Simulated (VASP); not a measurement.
# Pt (R-3m) in VASP: a series of runs

Pt is run at these levels: LDA; tasks: single point.

Everything below comes from runs of VASP 6.6.1. Logs are shortened: lines on timing, memory, paths and dates and some standing lists are left out, and cuts for length are marked.

**1. The cell of the first run**

Symmetry: R-3m, No. 166, trigonal system. The conventional cell has a = 3.321 Å, b = 3.321 Å, c = 4.497 Å, α = 90.00°, β = 90.00°, γ = 120.00°. Pt (site symmetry -3m) has 12 Pt at 2.43 to 3.32 Å within 3.4 Å.

**2. Single point, LDA (14.32 Å³/atom)**

The input, INCAR:

```
PREC = Accurate
ENCUT = 520
EDIFF = 1E-6
ISMEAR = 0
SIGMA = 0.15
LREAL = F
LASPH = T
NELM = 80
ALGO = Fast
ISIF = 2
LWAVE = F
LCHARG = F
GGA = CA
NBANDS = 11
```

The input, KPOINTS:

```
regular mesh
0
Gamma
  22 22 22
```

The input, POSCAR:

```
Pt
1.0
   -0.7001362766      1.6481323017      1.6481323017
    1.6481323017     -0.7001362766      1.6481323017
    1.6481323017      1.6481323017     -0.7001362766
Pt
1
Direct
    0.0000000000      0.0000000000      0.0000000000
```

Potentials or basis: VASP PAW LDA potentials, release 64 (Pt).

Started as:

```console
> cat potpaw_LDA.64/Pt/POTCAR > POTCAR
> mpirun -np 1 vasp_std > vasp.out
```

OUTCAR:

```text
PREC = Accurate
   ENCUT = 520
   EDIFF = 1E-6
   ISMEAR = 0
   LREAL = F
   LASPH = T
   NELM = 80
   ISIF = 2
   GGA = CA

 ion  position               nearest neighbor table
   1  0.000  0.000  0.000-

  LATTYP: Found a trigonal (rhomboedric) cell.
 ALAT       =     2.4336949221
 COS(alpha) =     0.0689708858

  Lattice vectors:

 A1 = (  -0.7001362766,   1.6481323017,   1.6481323017)
 A2 = (   1.6481323017,  -0.7001362766,   1.6481323017)
 A3 = (   1.6481323017,   1.6481323017,  -0.7001362766)

Analysis of symmetry for initial positions (statically):
=====================================================================
 Subroutine PRICEL returns:
 Original cell was already a primitive cell.

 Routine SETGRP: Setting up the symmetry group for a
 trigonal (rhombohedral) supercell.

 Subroutine GETGRP returns: Found 12 space group operations
 (whereof 12 operations were pure point group operations)
 out of a pool of 12 trial point group operations.

The static configuration has the point symmetry D_3d.

Analysis of symmetry for dynamics (positions and initial velocities):
=====================================================================
 Subroutine PRICEL returns:
 Original cell was already a primitive cell.

 Routine SETGRP: Setting up the symmetry group for a
 trigonal (rhombohedral) supercell.

 Subroutine GETGRP returns: Found 12 space group operations
 (whereof 12 operations were pure point group operations)
 out of a pool of 12 trial point group operations.

The dynamic configuration has the point symmetry D_3d.

 Subroutine INISYM returns: Found 12 space group operations
 (whereof 12 operations are pure point group operations),
 and found     1 'primitive' translations

----------------------------------------------------------------------------------------

                                     Primitive cell

  volume of cell :      14.3160

  direct lattice vectors                    reciprocal lattice vectors
    -0.700136277  1.648132302  1.648132302    -0.155500788  0.270344880  0.270344880
     1.648132302 -0.700136277  1.648132302     0.270344880 -0.155500788  0.270344880
     1.648132302  1.648132302 -0.700136277     0.270344880  0.270344880 -0.155500788

  length of vectors
     2.433694922  2.433694922  2.433694922     0.412738662  0.412738662  0.412738662

  position of ions in fractional coordinates (direct lattice)
     0.000000000  0.000000000  0.000000000

  ion indices of the primitive-cell ions
   primitive index   ion index
                 1           1

----------------------------------------------------------------------------------------

 KPOINTS: regular mesh

Automatic generation of k-mesh.
 Grid dimensions read from file:
 generate k-points for:   22   22   22

 Generating k-lattice:

  Cartesian coordinates                     Fractional coordinates (reciprocal lattice)
    -0.007068218  0.012288404  0.012288404     0.045454545  0.000000000  0.000000000
     0.012288404 -0.007068218  0.012288404     0.000000000  0.045454545  0.000000000
     0.012288404  0.012288404 -0.007068218     0.000000000  0.000000000  0.045454545

  Length of vectors
     0.018760848  0.018760848  0.018760848

  Shift w.r.t. Gamma in fractional coordinates (k-lattice)
     0.000000000  0.000000000  0.000000000

 Subroutine IBZKPT returns following result:
 ===========================================

 Found   1024 irreducible k-points:

 Following reciprocal coordinates:
            Coordinates               Weight
  0.000000  0.000000  0.000000      1.000000
  0.045455  0.000000 -0.000000      6.000000
  0.090909  0.000000 -0.000000      6.000000
  0.136364 -0.000000 -0.000000      6.000000
  0.181818  0.000000  0.000000      6.000000
  0.227273  0.000000  0.000000      6.000000
[... 16 lines left out ...]
  0.500000  0.045455 -0.000000     12.000000
 -0.454545  0.045455  0.000000     12.000000
 [... further k-points ...]
   k-points           NKPTS =   1024   k-points in BZ     NKDIM =   1024   number of bands    NBANDS=     11
   number of dos      NEDOS =    301   number of ions     NIONS =      1
   total plane-waves  NPLWV =   5832
   dimension x,y,z NGX =    18 NGY =   18 NGZ =   18
   dimension x,y,z NGXF=    36 NGYF=   36 NGZF=   36
   ions per type =               1
   NGX,Y,Z   is equivalent  to a cutoff of  12.30, 12.30, 12.30 a.u.
   NGXF,Y,Z  is equivalent  to a cutoff of  24.59, 24.59, 24.59 a.u.
 SYSTEM =  unknown system
   PREC   = accura    normal or accurate (medium, high low for compatibility)
   ISTART =      0    job   : 0-new  1-cont  2-samecut
   ICHARG =      2    charge: 1-file 2-atom 10-const
   ISPIN  =      1    spin polarized calculation?
   LNONCOLLINEAR =      F non collinear calculations
   LSORBIT =      F    spin-orbit coupling
   LASPH  =      T    aspherical Exc in radial PAW
   ENCUT  =  520.0 eV  38.22 Ry    6.18 a.u.   4.53  4.53  4.53*2*pi/ulx,y,z
   NELM   =     80;   NELMIN=  2; NELMDL= -5     # of ELM steps
   EDIFF  = 0.1E-05   stopping-criterion for ELM
   LREAL  =      F    real-space projection
   EDIFFG = 0.1E-04   stopping-criterion for IOM
   NSW    =      0    number of steps for IOM
   IBRION =     -1    ionic relax: 0-MD 1-quasi-New 2-CG
   NFREE  =      0    steps in history (QN), initial steepest desc. (CG)
   ISIF   =      2    stress and relaxation
   ISYM   =      2    0-nonsym 1-usesym 2-fastsym
   POTIM  = 0.5000    time-step for ionic-motion
   TEBEG  =    0.0;   TEEND  =   0.0 temperature during run
   PSTRESS=    0.0 pullay stress
   NELECT =      10.0000    total number of electrons
   NUPDOWN=      -1.0000    fix difference up-down
   EMIN   =  10.00;   EMAX   =-10.00  energy-range for DOS
   EFERMI =   0.00;   METHOD = LEGACY
   ISMEAR =     0;   SIGMA  =   0.15  broadening in eV -4-tet -1-fermi 0-gaus
   EFERMI_NEDOS =   21; number of points for ismear=-14 and -15
   IALGO  =     68    algorithm
   IMIX   =      4    mixing-type and parameters
     AMIX     =   0.40;   BMIX     =  1.00
     AMIX_MAG =   1.60;   BMIX_MAG =  1.00
  volume/ion in A,a.u.               =      14.32        96.61
  Fermi-wavevector in a.u.,A,eV,Ry     =   1.452561  2.744942 28.707373  2.109932
  Thomas-Fermi vector in A             =   2.569928
   LORBIT       =      0    0 simple, 1 ext, 2 COOP (PROOUT), +10 PAW based schemes
   GGA     = CA    functional components
   LHFCALC =     F    Hartree Fock is set to
   AEXX    =    0.0000 exact exchange contribution
   IVDW    =     0    specifies the selected vdW correction
   LEPSILON=     F    determine dielectric tensor
   LRPA    =     F    only Hartree local field effects (RPA)
 non-spin polarized calculation
 RMM-DIIS sequential band-by-band and
 Gauss-broadening in eV      SIGMA  =   0.15
  energy-cutoff  :      520.00
  volume of cell :       14.32
 maximum number of plane-waves:       400
   NGX =  9   NGY =  9   NGZ =  9

 number of electron      10.0000000 magnetization

 number of electron       9.9999999 magnetization

 Free energy of the ion-electron system (eV)
  ---------------------------------------------------
  ext. energy  EPLUGINS =         0.00000000
  ---------------------------------------------------
  free energy    TOTEN  =        -6.53987806 eV

  energy without entropy =       -6.52886182  energy(sigma->0) =       -6.53436994

 E-fermi :  12.2270     XC(G=0): -13.8496

 val. band max:       12.2268589898   @ k =  -0.2273   0.3182   0.2273
 cond. band min:      12.2294633661   @ k =   0.3636   0.3636   0.0000
 fundamental gap:      0.0026043763
 Fermi energy:        12.2269514161

 k-point     1 :       0.0000    0.0000    0.0000
  band No.  band energies     occupation
      1       1.4863      2.00000
      2       4.4302      2.00000
      3       4.4302      2.00000
      4      12.6614      0.00004
      5      12.6614      0.00004
      6      12.7917      0.00000
      7      27.7283      0.00000
      8      29.0433      0.00000
      9      29.0433      0.00000
     10      36.0360      0.00000
     11      38.8480      0.00000

 k-point     2 :       0.0455    0.0000   -0.0000
  band No.  band energies     occupation
      1       1.5606      2.00000
      2       4.4450      2.00000
      3       4.5025      2.00000
      4      12.5787      0.00091
      5      12.6256      0.00017
      6      12.7534      0.00000
      7      27.6831      0.00000
      8      28.7563      0.00000
      9      29.1991      0.00000
     10      36.3706      0.00000
     11      37.8716      0.00000

 k-point     3 :       0.0909    0.0000   -0.0000
  band No.  band energies     occupation
      1       1.7738      2.00000
      2       4.4882      2.00000
      3       4.7237      2.00000
      4      12.3444      0.26802
      5      12.4313      0.05407
      6      12.7385      0.00000
      7      27.0126      0.00000
      8      28.6778      0.00000
      9      29.6491      0.00000
     10      36.3936      0.00000
     11      36.9783      0.00000

 k-point     4 :       0.1364   -0.0000   -0.0000
  band No.  band energies     occupation
      1       2.0976      2.00000
      2       4.5569      2.00000
      3       5.1041      2.00000
      4      11.9953      1.97105
      5      12.1021      1.76100
      6      12.7584      0.00000
      7      25.7315      0.00000
      8      29.1315      0.00000
      9      30.3468      0.00000
     10      34.9267      0.00000
     11      37.3450      0.00000

 k-point     5 :       0.1818    0.0000    0.0000
  band No.  band energies     occupation
      1       2.4911      2.00000
      2       4.6459      2.00000
      3       5.6538      2.00000
      4      11.5779      2.00000
      5      11.7049      2.00000
      6      12.7908      0.00000
      7      24.3230      0.00000
      8      29.7867      0.00000
      9      31.2268      0.00000
     10      33.5560      0.00000
     11      37.4349      0.00000
[... 211 lines left out ...]
 k-point    21 :       0.4091    0.0455    0.0000
  band No.  band energies     occupation
      1       4.3740      2.00000
      2       5.1903      2.00000
      3       8.9956      2.00000
      4       9.8817      2.00000
      5      10.7664      2.00000
      6      12.9128      0.00000
      7      19.0290      0.00000
      8      29.1188      0.00000
      9      32.9902      0.00000
     10      34.1940      0.00000
     11      36.1525      0.00000

 k-point    22 :       0.4545    0.0455    0.0000
  band No.  band energies     occupation
      1       4.5410      2.00000
      2       5.2339      2.00000
      3       9.1039      2.00000
      4       9.7782      2.00000
      5      11.1011      2.00000
      6      12.9261      0.00000
      7      18.5486      0.00000
      8      28.7604      0.00000
      9      32.5240      0.00000
     10      34.3802      0.00000
     11      36.5543      0.00000

 k-point    23 :       0.5000    0.0455   -0.0000
  band No.  band energies     occupation
      1       4.5971      2.00000
      2       5.2461      2.00000
      3       9.1834      2.00000
      4       9.7602      2.00000
      5      11.1884      2.00000
      6      12.9276      0.00000
      7      18.3755      0.00000
      8      28.6139      0.00000
      9      32.1567      0.00000
     10      34.6044      0.00000
     11      36.7353      0.00000

 k-point    24 :      -0.4545    0.0455    0.0000
  band No.  band energies     occupation
      1       4.5395      2.00000
      2       5.2270      2.00000
      3       9.2803      2.00000
      4       9.8291      2.00000
      5      10.9339      2.00000
      6      12.9171      0.00000
      7      18.5135      0.00000
      8      28.6822      0.00000
      9      32.0764      0.00000
     10      34.8077      0.00000
     11      36.5866      0.00000

 [... further k-points ...]

------------------------ aborting loop because EDIFF is reached ----------------------------------------

  FORCE on cell =-STRESS in cart. coord.  units (eV):
  Direction    XX          YY          ZZ          XY          YZ          ZX
  --------------------------------------------------------------------------------------
  -------------------------------------------------------------------------------------
  Total        5.4338926      5.4338926      5.4338926      0.0943056      0.0943056      0.0943056
  in kB      608.1349265    608.1349265    608.1349265     10.5542282     10.5542282     10.5542282
  external PRESSURE =     608.1349265 kB  Pullay stress =       0.0000000 kB

 VOLUME and BASIS-vectors are now :
 -----------------------------------------------------------------------------
  energy-cutoff  :      520.00
  volume of cell :       14.32
      direct lattice vectors                 reciprocal lattice vectors
    -0.700136277  1.648132302  1.648132302    -0.155500788  0.270344880  0.270344880
     1.648132302 -0.700136277  1.648132302     0.270344880 -0.155500788  0.270344880
     1.648132302  1.648132302 -0.700136277     0.270344880  0.270344880 -0.155500788

 POSITION                                       TOTAL-FORCE (eV/Angst)
 -----------------------------------------------------------------------------------
      0.00000      0.00000      0.00000         0.000000     -0.000000      0.000000
 -----------------------------------------------------------------------------------
    total drift:                                0.000000      0.000000      0.000000

  FREE ENERGIE OF THE ION-ELECTRON SYSTEM (eV)
  ---------------------------------------------------
  free  energy   TOTEN  =        -6.5398780597 eV

  energy  without entropy=       -6.5288618212  energy(sigma->0) =       -6.53436994
```

It took 82 s on 1 thread of Intel Xeon Platinum 8375C at 2.90GHz (Ice Lake), shared host; peak memory 0.26 GiB.

What came out:

```
Free energy            : -6.5399 eV
Pressure               : 60.8 GPa
Band gap on the k mesh : zero (bands 5 and 6 overlap by 4.99 eV)
```

Levels at points of the mesh, in eV from the Fermi level:
```tsv
k point	band 2	band 3	band 4	band 5	band 6	band 7	band 8	band 9
(0.00, 0.00, 0.00)	-7.80	-7.80	0.43	0.43	0.56	15.50	16.82	16.82
(0.50, 0.00, 0.00)	-7.04	-2.62	-2.38	-1.56	0.77	6.15	16.31	19.97
(0.50, 0.50, 0.00)	-6.38	-2.04	-1.81	2.84	3.79	5.43	12.43	15.61
(0.50, 0.50, 0.50)	-6.58	-6.58	3.02	3.02	8.26	10.55	12.69	12.69
```

Caveat: the cell stands under pressure; spin-orbit coupling is left out, which moves the levels of the heavy elements.

(Continued in part 2 of 2.)
